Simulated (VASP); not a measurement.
# Cu12Si in VASP: single point with PBE+D3(BJ)

Aim: the single point of Cu12Si with PBE+D3(BJ).

Program: VASP 6.6.1. These are calculated values, not measurements. Logs are shortened: lines on timing, memory, paths and dates and some standing lists are left out, and cuts for length are marked.

## 1. The cell of the first run

The cell holds a slab with vacuum, 13 atoms: a = 5.038 Å, b = 5.038 Å, c = 21.221 Å, α = 90.00°, β = 90.00°, γ = 120.00°.

## 2. Single point, PBE+D3(BJ)

The input, INCAR:

```
SYSTEM = Cu12Si
ALGO = Normal
DIPOL = 0.5 0.5 0.304
EDIFF = 1E-6
ENCUT = 520
GGA = PE
GGA_COMPAT = .FALSE.
IDIPOL = 3
ISIF = 2
ISMEAR = 0
IVDW = 12
LASPH = .TRUE.
LCHARG = .FALSE.
LDIPOL = .TRUE.
LREAL = .FALSE.
LWAVE = .FALSE.
NBANDS = 80
NELM = 120
NELMDL = -8
PREC = Accurate
SIGMA = 0.1
```

The input, KPOINTS:

```
k-points
0
G
  6 6 1
  0 0 0
```

The input, POSCAR:

```
Cu12Si
1.0
    5.0378287988      0.0000000000      0.0000000000
   -2.5189143994      4.3628877197      0.0000000000
    0.0000000000      0.0000000000     21.2210741096
Cu Si
12 1
Direct
    0.3333333333      0.1666666667      0.1884918727
    0.3333333333      0.6666666667      0.1884918727
    0.8333333333      0.1666666667      0.1884918727
    0.8333333333      0.6666666667      0.1884918727
    0.1666666667      0.3333333333      0.2855897429
    0.1666666667      0.8333333333      0.2855897429
    0.6666666667      0.3333333333      0.2855897429
    0.6666666667      0.8333333333      0.2855897429
    0.0000000000      0.0000000000      0.3826891168
    0.0000000000      0.5000000000      0.3826891168
    0.5000000000      0.0000000000      0.3826891168
    0.5000000000      0.5000000000      0.3826891168
    0.0000000000      0.0000000000      0.5287703182
```

Potentials or basis: VASP PAW PBE potentials, release 64 (Cu, Si).

On the command line:

```bash
cat potpaw_PBE.64/Cu/POTCAR potpaw_PBE.64/Si/POTCAR > POTCAR
mpirun -np 1 vasp_std > vasp.out
```

OUTCAR:

```text
SYSTEM = Cu12Si
   EDIFF = 1E-6
   ENCUT = 520
   GGA = PE
   ISIF = 2
   ISMEAR = 0
   IVDW = 12
   LASPH = .TRUE.
   LREAL = .FALSE.
   NELM = 120
   NELMDL = -8
   PREC = Accurate
 IVDW          = 12

 ion  position               nearest neighbor table
   1  0.333  0.167  0.188-   3 2.52   3 2.52   4 2.52   2 2.52   2 2.52   4 2.52   5 2.52   7 2.52
                             6 2.52
   2  0.333  0.667  0.188-   4 2.52   4 2.52   1 2.52   1 2.52   3 2.52   3 2.52   6 2.52   8 2.52
                             5 2.52
   3  0.833  0.167  0.188-   1 2.52   1 2.52   4 2.52   4 2.52   2 2.52   2 2.52   7 2.52   5 2.52
                             8 2.52
   4  0.833  0.667  0.188-   2 2.52   2 2.52   3 2.52   3 2.52   1 2.52   1 2.52   8 2.52   6 2.52
                             7 2.52
   5  0.167  0.333  0.286-   7 2.52   7 2.52   8 2.52   6 2.52   6 2.52   8 2.52   1 2.52   3 2.52
                             2 2.52  12 2.52   9 2.52  10 2.52
   6  0.167  0.833  0.286-   8 2.52   8 2.52   5 2.52   5 2.52   7 2.52   7 2.52   2 2.52   4 2.52
                             1 2.52  11 2.52  10 2.52   9 2.52
   7  0.667  0.333  0.286-   5 2.52   5 2.52   8 2.52   8 2.52   6 2.52   6 2.52   3 2.52   1 2.52
                             4 2.52  10 2.52  11 2.52  12 2.52
   8  0.667  0.833  0.286-   6 2.52   6 2.52   7 2.52   7 2.52   5 2.52   5 2.52   4 2.52   2 2.52
                             3 2.52   9 2.52  12 2.52  11 2.52
   9  0.000  0.000  0.383-  11 2.52  11 2.52  12 2.52  10 2.52  10 2.52  12 2.52   8 2.52   5 2.52
                             6 2.52
  10  0.000  0.500  0.383-  12 2.52  12 2.52   9 2.52   9 2.52  11 2.52  11 2.52   7 2.52   6 2.52
                             5 2.52
  11  0.500  0.000  0.383-   9 2.52   9 2.52  12 2.52  12 2.52  10 2.52  10 2.52   6 2.52   7 2.52
                             8 2.52
  12  0.500  0.500  0.383-  10 2.52  10 2.52  11 2.52  11 2.52   9 2.52   9 2.52   5 2.52   8 2.52
                             7 2.52
  13  0.000  0.000  0.529-

  LATTYP: Found a hexagonal cell.
 ALAT       =     5.0378287988
 C/A-ratio  =     4.2123452299

  Lattice vectors:

 A1 = (   5.0378287988,   0.0000000000,   0.0000000000)
 A2 = (  -2.5189143994,   4.3628877197,   0.0000000000)
 A3 = (   0.0000000000,   0.0000000000,  21.2210741096)

Analysis of symmetry for initial positions (statically):
=====================================================================
 Subroutine PRICEL returns:
 Original cell was already a primitive cell.

 Routine SETGRP: Setting up the symmetry group for a
 hexagonal supercell.

 Subroutine GETGRP returns: Found  6 space group operations
 (whereof  6 operations were pure point group operations)
 out of a pool of 24 trial point group operations.

The static configuration has the point symmetry C_3v.
[... 141 lines left out ...]
   LORBIT       =      0    0 simple, 1 ext, 2 COOP (PROOUT), +10 PAW based schemes
   GGA     = PE    functional components
   LHFCALC =     F    Hartree Fock is set to
   AEXX    =    0.0000 exact exchange contribution
   IVDW    =    12    specifies the selected vdW correction
   LEPSILON=     F    determine dielectric tensor
   LRPA    =     F    only Hartree local field effects (RPA)
 non-spin polarized calculation
 Gauss-broadening in eV      SIGMA  =   0.10
  energy-cutoff  :      520.00
  volume of cell :      466.43
 maximum number of plane-waves:     12631
 NGX is ok and might be reduce to    40

 dipolmoment           0.000000      0.000000      0.021246 electrons x Angstroem

 number of electron     135.9999912 magnetization

 dipolmoment           0.000000      0.000000     -0.060916 electrons x Angstroem

 Free energy of the ion-electron system (eV)
  ---------------------------------------------------
  ext. energy  EPLUGINS =         0.00000000
  ---------------------------------------------------
  free energy    TOTEN  =       -43.18343881 eV

  energy without entropy =      -43.10376402  energy(sigma->0) =      -43.14360142

 E-fermi :  -0.4299     XC(G=0):  -5.4265

 val. band max:       -0.4654031459   @ k =   0.1667   0.0000   0.0000
 cond. band min:      -0.4268201865   @ k =   0.0000   0.0000   0.0000
 fundamental gap:      0.0385829594
 Fermi energy:        -0.4299407748

 k-point     1 :       0.0000    0.0000    0.0000
  band No.  band energies     occupation
      1      -9.3002      2.00000
      2      -7.4466      2.00000
      3      -6.9357      2.00000
      4      -5.7488      2.00000
      5      -5.3550      2.00000
      6      -5.3550      2.00000
[... 570 lines left out ...]
     79       3.9206      0.00000
     80       4.5063      0.00000

------------------------ aborting loop because EDIFF is reached ----------------------------------------

 vacuum level on the upper side and lower side of the slab       (xc-potential included)        -0.493         0.057

 Edisp (eV)   -5.16830

 E8    (eV) :    -2.3048

  FORCE on cell =-STRESS in cart. coord.  units (eV):
  Direction    XX          YY          ZZ          XY          YZ          ZX
  --------------------------------------------------------------------------------------
  -------------------------------------------------------------------------------------
  Total      -5.07358    -5.07358    -4.72987     0.00000     0.00000     0.00000
  in kB     -17.42770   -17.42770   -16.24706     0.00000     0.00000     0.00000
  external pressure =      -17.03 kB  Pullay stress =        0.00 kB

 VOLUME and BASIS-vectors are now :
 -----------------------------------------------------------------------------
  energy-cutoff  :      520.00
  volume of cell :      466.43
      direct lattice vectors                 reciprocal lattice vectors
     5.037828799  0.000000000  0.000000000     0.198498210  0.114602995  0.000000000
    -2.518914399  4.362887720  0.000000000     0.000000000  0.229205990  0.000000000
     0.000000000  0.000000000 21.221074110     0.000000000  0.000000000  0.047122968

 POSITION                                       TOTAL-FORCE (eV/Angst)
 -----------------------------------------------------------------------------------
      1.25946      0.72715      4.00000        -0.020602     -0.011895     -0.102509
     -0.00000      2.90859      4.00000        -0.000000      0.000000     -0.100219
      3.77837      0.72715      4.00000         0.020602     -0.011895     -0.102509
      2.51891      2.90859      4.00000        -0.000000      0.023790     -0.102509
      0.00000      1.45430      6.06052        -0.000000      0.018915      0.028105
     -1.25946      3.63574      6.06052         0.016381     -0.009458      0.028105
      2.51891      1.45430      6.06052        -0.000000      0.000000      0.028353
      1.25946      3.63574      6.06052        -0.016381     -0.009458      0.028105
      0.00000      0.00000      8.12107        -0.000000      0.000000      0.988201
     -1.25946      2.18144      8.12107         0.001234      0.000712      0.416058
      2.51891      0.00000      8.12107        -0.000000     -0.001424      0.416058
      1.25946      2.18144      8.12107        -0.001234      0.000712      0.416058
      0.00000      0.00000     11.22107        -0.000000      0.000000     -1.941294
 -----------------------------------------------------------------------------------
    total drift:                                0.000001      0.000001     -0.011076

  FREE ENERGIE OF THE ION-ELECTRON SYSTEM (eV)
  ---------------------------------------------------
  free  energy   TOTEN  =       -48.3517362543 eV

  energy  without entropy=      -48.2720614669  energy(sigma->0) =      -48.31189886

 vacuum level on the upper side and lower side of the slab         3.725         4.303
```

OSZICAR:

```text
N       E                     dE             d eps       ncg     rms          rms(c)
DAV:   1     0.121766741991E+04    0.12177E+04   -0.56862E+04  1120   0.199E+03
DAV:   2     0.888961386237E+02   -0.11288E+04   -0.11000E+04  1120   0.433E+02
DAV:   3    -0.462428480250E+02   -0.13514E+03   -0.12759E+03  1232   0.205E+02
DAV:   4    -0.529887093473E+02   -0.67459E+01   -0.66362E+01  1280   0.575E+01
[... 23 lines left out ...]
DAV:  28    -0.431834183584E+02   -0.22678E-04   -0.26604E-06   864   0.175E-02    0.334E-03
DAV:  29    -0.431834322019E+02   -0.13844E-04   -0.19897E-06   736   0.168E-02    0.139E-03
DAV:  30    -0.431834371534E+02   -0.49515E-05   -0.94324E-07   752   0.131E-02    0.929E-04
DAV:  31    -0.431834384819E+02   -0.13285E-05   -0.10745E-06   712   0.115E-02    0.132E-03
DAV:  32    -0.431834388109E+02   -0.32902E-06   -0.27567E-07   712   0.881E-03
   1 F= -.48351736E+02 E0= -.48311899E+02  d E =-.796748E-01
```

stdout:

```text
POSCAR found type information on POSCAR CuSi
 POSCAR found :  2 types and      13 ions
 scaLAPACK will be used
 LDA part: xc-table for (Slater+PW92), standard interpolation
 POSCAR, INCAR and KPOINTS ok, starting setup
 FFT: planning ... GRIDC
 FFT: planning ... GRID_SOFT
 FFT: planning ... GRID
 WAVECAR not read
 entering main loop
```

Run time: 11 min. Hardware: 1 thread of AMD EPYC 9755, shared host; peak memory 0.59 GiB.

Results:

| Quantity | Value |
| --- | --- |
| Free energy | -48.3517 eV |
| Largest force | 1.941 eV/Å |
| Band gap on the k mesh | zero (bands 68 and 69 overlap by 0.13 eV) |
| Dispersion energy per atom | -0.398 eV |

Forces on the atoms (eV/Å):
```
Cu  -0.021 -0.012 -0.103
Cu   0.000  0.000 -0.100
Cu   0.021 -0.012 -0.103
Cu   0.000  0.024 -0.103
Cu   0.000  0.019  0.028
Cu   0.016 -0.009  0.028
Cu   0.000  0.000  0.028
Cu  -0.016 -0.009  0.028
Cu   0.000  0.000  0.988
Cu   0.001  0.001  0.416
Cu   0.000 -0.001  0.416
Cu  -0.001  0.001  0.416
Si   0.000  0.000 -1.941
```

The gap in the log of VASP goes by the Fermi energy; the results here count the filled bands.